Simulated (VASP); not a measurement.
SnO:

```
CELL_PARAMETERS angstrom
3.79860 0.00000 0.00000
0.00000 3.79860 0.00000
0.00000 0.00000 4.84080
ATOMIC_POSITIONS crystal
Sn 0.50000 0.00000 0.23690
Sn 0.00000 0.50000 0.76310
O 0.00000 0.00000 0.00000
O 0.50000 0.50000 0.00000
```

```yaml
Program: VASP 6.6.1
Task: relaxation of cell and atoms
Functional: RPBE
Potentials_or_basis: VASP PAW PBE potentials, release 64 (Sn_d, O)
Cutoff: 600 eV
k_mesh: 6 × 6 × 6
Occupations: methfessel-paxton, width 0.01 eV
Spin: no spin polarisation
```

At the start: pressure 7.7 GPa; volume 17.46 Å³/atom.

**Question.** Where does the relaxation end?

**Answer.** Over 14 steps the energy falls by 42.1 meV/atom and the volume is 20.92 Å³/atom (+19.8 %); space group P4/nmm (No. 129, to 0.1 Å) before and after.

Step by step:
| step | energy change (eV) | largest force (eV/Å) | pressure (GPa) | volume (Å³) |
| --- | --- | --- | --- | --- |
| 1 | 0.0000 | 0.7662 | 7.67 | 69.85 |
| 2 | -0.0331 | 1.2714 | -4.25 | 78.65 |
| 3 | -0.1165 | 0.4197 | 0.49 | 74.38 |
| 4 | -0.1303 | 0.2643 | 0.32 | 75.31 |
| 5 | -0.1382 | 0.0540 | 0.12 | 76.66 |
| 6 | -0.1446 | 0.0342 | 0.20 | 77.15 |
| 7 | -0.1579 | 0.0281 | 0.49 | 78.61 |
| 8 | -0.1619 | 0.1625 | 1.29 | 81.42 |
| 9 | -0.1647 | 0.0704 | 0.85 | 82.21 |
| 10 | -0.1662 | 0.0568 | 0.26 | 83.32 |
| 11 | -0.1668 | 0.0470 | 0.22 | 83.38 |
| 12 | -0.1681 | 0.0194 | 0.08 | 83.56 |
| 13 | -0.1675 | 0.0325 | -0.19 | 83.91 |
| 14 | -0.1683 | 0.0007 | -0.01 | 83.69 |

Final structure:
```xyz
4
Lattice="3.9132 0.0000 0.0000 0.0000 3.9132 0.0000 0.0000 0.0000 5.4651" Properties=species:S:1:pos:R:3 pbc="T T T"
Sn    1.9566    0.0000    1.1680
Sn    0.0000    1.9566    4.2972
O     0.0000    0.0000    0.0000
O     1.9566    1.9566    0.0000
```

Caveat: the volume moved by over 15 % at a fixed basis, so the end points are rough; the PAW data sets were made with another functional, which shifts forces and pressure a little.

Cost: the RPBE cell relaxation behind this (4 atoms in its input) took 11 min of wall time on one MPI rank of Intel Xeon Platinum 8259CL (Skylake/Cascade Lake). The command was `mpirun -np 1 vasp_std > vasp.out`. The host was shared with other jobs.
